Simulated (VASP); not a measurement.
# TaRu (Pm-3m) in VASP: single point with LDA

Aim: the single point of TaRu with LDA.

Everything below comes from runs of VASP 6.6.1. Logs are shortened: lines on timing, memory, paths and dates and some standing lists are left out, and cuts for length are marked.

**1. The cell of the first run**

The structure is cubic, space group Pm-3m (No. 221). Conventional cell: a = 3.120 Å, b = 3.120 Å, c = 3.120 Å, α = 90.00°, β = 90.00°, γ = 90.00°. Ta (site symmetry m-3m) has 8 Ru at 2.70 Å and 6 Ta at 3.12 Å within 3.6 Å. Ru (site symmetry m-3m) has 8 Ta at 2.70 Å and 6 Ru at 3.12 Å within 3.6 Å.

**2. Single point, LDA**

Contents of INCAR:

```
SYSTEM = TaRu
PREC = Accurate
ENCUT = 500
EDIFF = 1E-6
ISMEAR = -1
SIGMA = 0.1
LREAL = .False.
LASPH = .True.
NELM = 120
ALGO = Normal
ISIF = 2
LWAVE = .False.
LCHARG = .True.
LELF = .True.
LVHAR = .True.
NBANDS = 20
GGA_COMPAT = .False.
```

Contents of KPOINTS:

```
regular mesh
0
Gamma
  6 6 6
  0 0 0
```

Contents of POSCAR:

```
TaRu
1.0
    3.1204626732      0.0000000000      0.0000000000
    0.0000000000      3.1204626732      0.0000000000
    0.0000000000      0.0000000000      3.1204626732
Ta Ru
1 1
Direct
    0.5000000000      0.5000000000      0.5000000000
    0.0000000000      0.0000000000      0.0000000000
```

Potentials or basis: VASP PAW LDA potentials, release 64 (Ta_pv, Ru_pv).

Launch:

```console
> cat potpaw_LDA.64/Ta_pv/POTCAR potpaw_LDA.64/Ru_pv/POTCAR > POTCAR
> mpirun -np 1 vasp_std > vasp.out
```

OUTCAR:

```text
SYSTEM = TaRu
   PREC = Accurate
   ENCUT = 500
   EDIFF = 1E-6
   ISMEAR = -1
   LREAL = .False.
   LASPH = .True.
   NELM = 120
   ISIF = 2

 ion  position               nearest neighbor table
   1  0.500  0.500  0.500-   2 2.70   2 2.70   2 2.70   2 2.70   2 2.70   2 2.70   2 2.70   2 2.70

   2  0.000  0.000  0.000-   1 2.70   1 2.70   1 2.70   1 2.70   1 2.70   1 2.70   1 2.70   1 2.70

  LATTYP: Found a simple cubic cell.
 ALAT       =     3.1204626732

  Lattice vectors:

 A1 = (   3.1204626732,   0.0000000000,   0.0000000000)
 A2 = (   0.0000000000,   3.1204626732,   0.0000000000)
 A3 = (   0.0000000000,   0.0000000000,   3.1204626732)

Analysis of symmetry for initial positions (statically):
=====================================================================
 Subroutine PRICEL returns:
 Original cell was already a primitive cell.

 Routine SETGRP: Setting up the symmetry group for a
 simple cubic supercell.

 Subroutine GETGRP returns: Found 48 space group operations
 (whereof 48 operations were pure point group operations)
 out of a pool of 48 trial point group operations.

The static configuration has the point symmetry O_h .

Analysis of symmetry for dynamics (positions and initial velocities):
=====================================================================
 Subroutine PRICEL returns:
 Original cell was already a primitive cell.

 Routine SETGRP: Setting up the symmetry group for a
 simple cubic supercell.

 Subroutine GETGRP returns: Found 48 space group operations
 (whereof 48 operations were pure point group operations)
 out of a pool of 48 trial point group operations.

The dynamic configuration has the point symmetry O_h .

 Subroutine INISYM returns: Found 48 space group operations
 (whereof 48 operations are pure point group operations),
 and found     1 'primitive' translations

----------------------------------------------------------------------------------------

                                     Primitive cell

  volume of cell :      30.3848

  direct lattice vectors                    reciprocal lattice vectors
     3.120462673  0.000000000  0.000000000     0.320465298  0.000000000  0.000000000
     0.000000000  3.120462673  0.000000000     0.000000000  0.320465298  0.000000000
     0.000000000  0.000000000  3.120462673     0.000000000  0.000000000  0.320465298

  length of vectors
     3.120462673  3.120462673  3.120462673     0.320465298  0.320465298  0.320465298

  position of ions in fractional coordinates (direct lattice)
     0.500000000  0.500000000  0.500000000
     0.000000000  0.000000000  0.000000000

  ion indices of the primitive-cell ions
   primitive index   ion index
                 1           1
                 2           2

----------------------------------------------------------------------------------------

 KPOINTS: regular mesh

Automatic generation of k-mesh.
 Grid dimensions read from file:
 generate k-points for:    6    6    6

 Generating k-lattice:

  Cartesian coordinates                     Fractional coordinates (reciprocal lattice)
     0.053410883  0.000000000  0.000000000     0.166666667  0.000000000  0.000000000
     0.000000000  0.053410883  0.000000000     0.000000000  0.166666667  0.000000000
     0.000000000  0.000000000  0.053410883     0.000000000  0.000000000  0.166666667

  Length of vectors
     0.053410883  0.053410883  0.053410883

  Shift w.r.t. Gamma in fractional coordinates (k-lattice)
     0.000000000  0.000000000  0.000000000

 Subroutine IBZKPT returns following result:
 ===========================================

 Found     20 irreducible k-points:

 Following reciprocal coordinates:
            Coordinates               Weight
  0.000000  0.000000  0.000000      1.000000
  0.166667  0.000000  0.000000      6.000000
  0.333333  0.000000  0.000000      6.000000
  0.500000  0.000000  0.000000      3.000000
  0.166667  0.166667  0.000000     12.000000
  0.333333  0.166667  0.000000     24.000000
[... 12 lines left out ...]
  0.500000  0.500000  0.333333      6.000000
  0.500000  0.500000  0.500000      1.000000
   k-points           NKPTS =     20   k-points in BZ     NKDIM =     20   number of bands    NBANDS=     20
   number of dos      NEDOS =    301   number of ions     NIONS =      2
   total plane-waves  NPLWV =  13824
   dimension x,y,z NGX =    24 NGY =   24 NGZ =   24
   dimension x,y,z NGXF=    48 NGYF=   48 NGZF=   48
   ions per type =               1   1
   NGX,Y,Z   is equivalent  to a cutoff of  12.79, 12.79, 12.79 a.u.
   NGXF,Y,Z  is equivalent  to a cutoff of  25.57, 25.57, 25.57 a.u.
 SYSTEM =  TaRu
   PREC   = accura    normal or accurate (medium, high low for compatibility)
   ISTART =      0    job   : 0-new  1-cont  2-samecut
   ICHARG =      2    charge: 1-file 2-atom 10-const
   ISPIN  =      1    spin polarized calculation?
   LNONCOLLINEAR =      F non collinear calculations
   LSORBIT =      F    spin-orbit coupling
   LASPH  =      T    aspherical Exc in radial PAW
   ENCUT  =  500.0 eV  36.75 Ry    6.06 a.u.   5.69  5.69  5.69*2*pi/ulx,y,z
   NELM   =    120;   NELMIN=  2; NELMDL= -5     # of ELM steps
   EDIFF  = 0.1E-05   stopping-criterion for ELM
   LREAL  =      F    real-space projection
   EDIFFG = 0.1E-04   stopping-criterion for IOM
   NSW    =      0    number of steps for IOM
   IBRION =     -1    ionic relax: 0-MD 1-quasi-New 2-CG
   NFREE  =      0    steps in history (QN), initial steepest desc. (CG)
   ISIF   =      2    stress and relaxation
   ISYM   =      2    0-nonsym 1-usesym 2-fastsym
   POTIM  = 0.5000    time-step for ionic-motion
   TEBEG  =    0.0;   TEEND  =   0.0 temperature during run
   PSTRESS=    0.0 pullay stress
   NELECT =      25.0000    total number of electrons
   NUPDOWN=      -1.0000    fix difference up-down
   EMIN   =  10.00;   EMAX   =-10.00  energy-range for DOS
   EFERMI =   0.00;   METHOD = LEGACY
   ISMEAR =    -1;   SIGMA  =   0.10  broadening in eV -4-tet -1-fermi 0-gaus
   EFERMI_NEDOS =   21; number of points for ismear=-14 and -15
   IALGO  =     38    algorithm
   IMIX   =      4    mixing-type and parameters
     AMIX     =   0.40;   BMIX     =  1.00
     AMIX_MAG =   1.60;   BMIX_MAG =  1.00
  volume/ion in A,a.u.               =      15.19       102.52
  Fermi-wavevector in a.u.,A,eV,Ry     =   1.534037  2.898910 32.018177  2.353270
  Thomas-Fermi vector in A             =   2.641021
   LORBIT       =      0    0 simple, 1 ext, 2 COOP (PROOUT), +10 PAW based schemes
   GGA     = CA    functional components
   LHFCALC =     F    Hartree Fock is set to
   AEXX    =    0.0000 exact exchange contribution
   IVDW    =     0    specifies the selected vdW correction
   LEPSILON=     F    determine dielectric tensor
   LRPA    =     F    only Hartree local field effects (RPA)
 non-spin polarized calculation
  energy-cutoff  :      500.00
  volume of cell :       30.38
 maximum number of plane-waves:       804
 NGX is ok and might be reduce to    24

 number of electron      24.9999999 magnetization

 Free energy of the ion-electron system (eV)
  ---------------------------------------------------
  ext. energy  EPLUGINS =         0.00000000
  ---------------------------------------------------
  free energy    TOTEN  =       -24.04571743 eV

  energy without entropy =      -23.96281804  energy(sigma->0) =      -24.00426773

 E-fermi :   9.9262     XC(G=0): -13.7053

 val. band max:        9.9240607767   @ k =   0.5000   0.3333   0.0000
 cond. band min:       9.9544936437   @ k =   0.5000   0.3333   0.3333
 fundamental gap:      0.0304328670
 Fermi energy:         9.9261691937

 k-point     1 :       0.0000    0.0000    0.0000
  band No.  band energies     occupation
      1     -33.0845      2.00000
      2     -33.0845      2.00000
      3     -33.0845      2.00000
      4     -24.7303      2.00000
      5     -24.7303      2.00000
      6     -24.7303      2.00000
[... 12 lines left out ...]
     19      18.4454      0.00000
     20      18.4454      0.00000

 k-point     2 :       0.1667    0.0000    0.0000
  band No.  band energies     occupation
      1     -33.1139      2.00000
      2     -33.0783      2.00000
      3     -33.0783      2.00000
      4     -24.8369      2.00000
      5     -24.7314      2.00000
      6     -24.7314      2.00000
[... 12 lines left out ...]
     19      19.8957      0.00000
     20      20.7613      0.00000

 k-point     3 :       0.3333    0.0000    0.0000
  band No.  band energies     occupation
      1     -33.1722      2.00000
      2     -33.0660      2.00000
      3     -33.0660      2.00000
      4     -25.0445      2.00000
      5     -24.7337      2.00000
      6     -24.7337      2.00000
[... 12 lines left out ...]
     19      19.8957      0.00000
     20      22.1129      0.00000

 k-point     4 :       0.5000    0.0000    0.0000
  band No.  band energies     occupation
      1     -33.2011      2.00000
      2     -33.0598      2.00000
      3     -33.0598      2.00000
      4     -25.1457      2.00000
      5     -24.7349      2.00000
      6     -24.7349      2.00000
[... 12 lines left out ...]
     19      19.8955      0.00000
     20      22.1124      0.00000

 k-point     5 :       0.1667    0.1667    0.0000
  band No.  band energies     occupation
      1     -33.1181      2.00000
      2     -33.1027      2.00000
      3     -33.0729      2.00000
      4     -24.8518      2.00000
      5     -24.8087      2.00000
      6     -24.7298      2.00000
[... 12 lines left out ...]
     19      19.5629      0.00000
     20      19.8999      0.00000
[... 261 lines left out ...]
      6     -24.9643      2.00000
[... 12 lines left out ...]
     19      19.9014      0.00000
     20      20.6787      0.00000

 k-point    18 :       0.5000    0.3333    0.3333
  band No.  band energies     occupation
      1     -33.1957      2.00000
      2     -33.1601      2.00000
      3     -33.1494      2.00000
      4     -25.0595      2.00000
      5     -24.9870      2.00000
      6     -24.9591      2.00000
[... 12 lines left out ...]
     19      19.6778      0.00000
     20      19.9225      0.00000

 k-point    19 :       0.5000    0.5000    0.3333
  band No.  band energies     occupation
      1     -33.1893      2.00000
      2     -33.1893      2.00000
      3     -33.1462      2.00000
      4     -25.0596      2.00000
      5     -25.0596      2.00000
      6     -24.9777      2.00000
[... 12 lines left out ...]
     19      18.5788      0.00000
     20      18.5788      0.00000

 k-point    20 :       0.5000    0.5000    0.5000
  band No.  band energies     occupation
      1     -33.1790      2.00000
      2     -33.1790      2.00000
      3     -33.1790      2.00000
      4     -25.0690      2.00000
      5     -25.0690      2.00000
      6     -25.0690      2.00000
[... 12 lines left out ...]
     19      19.8990      0.00000
     20      20.0434      0.00000

------------------------ aborting loop because EDIFF is reached ----------------------------------------

  FORCE on cell =-STRESS in cart. coord.  units (eV):
  Direction    XX          YY          ZZ          XY          YZ          ZX
  --------------------------------------------------------------------------------------
  -------------------------------------------------------------------------------------
  Total        0.1974402      0.1974402      0.1974402      0.0000000      0.0000000      0.0000000
  in kB       10.4109244     10.4109244     10.4109244      0.0000000      0.0000000      0.0000000
  external PRESSURE =      10.4109244 kB  Pullay stress =       0.0000000 kB

 VOLUME and BASIS-vectors are now :
 -----------------------------------------------------------------------------
  energy-cutoff  :      500.00
  volume of cell :       30.38
      direct lattice vectors                 reciprocal lattice vectors
     3.120462673  0.000000000  0.000000000     0.320465298  0.000000000  0.000000000
     0.000000000  3.120462673  0.000000000     0.000000000  0.320465298  0.000000000
     0.000000000  0.000000000  3.120462673     0.000000000  0.000000000  0.320465298

 POSITION                                       TOTAL-FORCE (eV/Angst)
 -----------------------------------------------------------------------------------
      1.56023      1.56023      1.56023         0.000000      0.000000      0.000000
      0.00000      0.00000      0.00000         0.000000      0.000000      0.000000
 -----------------------------------------------------------------------------------
    total drift:                                0.000000      0.000000     -0.000000

  FREE ENERGIE OF THE ION-ELECTRON SYSTEM (eV)
  ---------------------------------------------------
  free  energy   TOTEN  =       -24.0457174302 eV

  energy  without entropy=      -23.9628180379  energy(sigma->0) =      -24.00426773
```

It took 5.1 s on 1 thread of Intel Xeon 8481C, shared host; peak memory 0.13 GiB.

What came out:

| Property | Result |
| --- | --- |
| Free energy | -24.0457 eV |
| Pressure | 1.0 GPa |
| Band gap on the k mesh | zero (an odd number of electrons rules out a gap without spin polarisation) |

Levels at points of the mesh, in eV from the Fermi level:
| k point | band 8 | band 9 | band 10 | band 11 | band 12 | band 13 | band 14 | band 15 | band 16 | band 17 |
| --- | --- | --- | --- | --- | --- | --- | --- | --- | --- | --- |
| (0.00, 0.00, 0.00) | -6.26 | -6.26 | -2.47 | -2.47 | -2.47 | 1.10 | 1.10 | 4.40 | 4.40 | 4.40 |
| (0.50, 0.00, 0.00) | -4.74 | -4.12 | -2.54 | -2.42 | -2.42 | -1.40 | -0.02 | -0.02 | 1.01 | 2.43 |
| (0.50, 0.50, 0.00) | -6.25 | -4.29 | -4.29 | -0.31 | 0.17 | 0.83 | 0.83 | 1.78 | 4.38 | 4.73 |
| (0.50, 0.50, 0.50) | -3.82 | -3.82 | -3.06 | -3.06 | -3.06 | -0.23 | -0.23 | 4.58 | 4.58 | 7.48 |

Caveat: spin-orbit coupling is left out, which moves the levels of the heavy elements.

The gap in the log of VASP goes by the Fermi energy; the results here count the filled bands.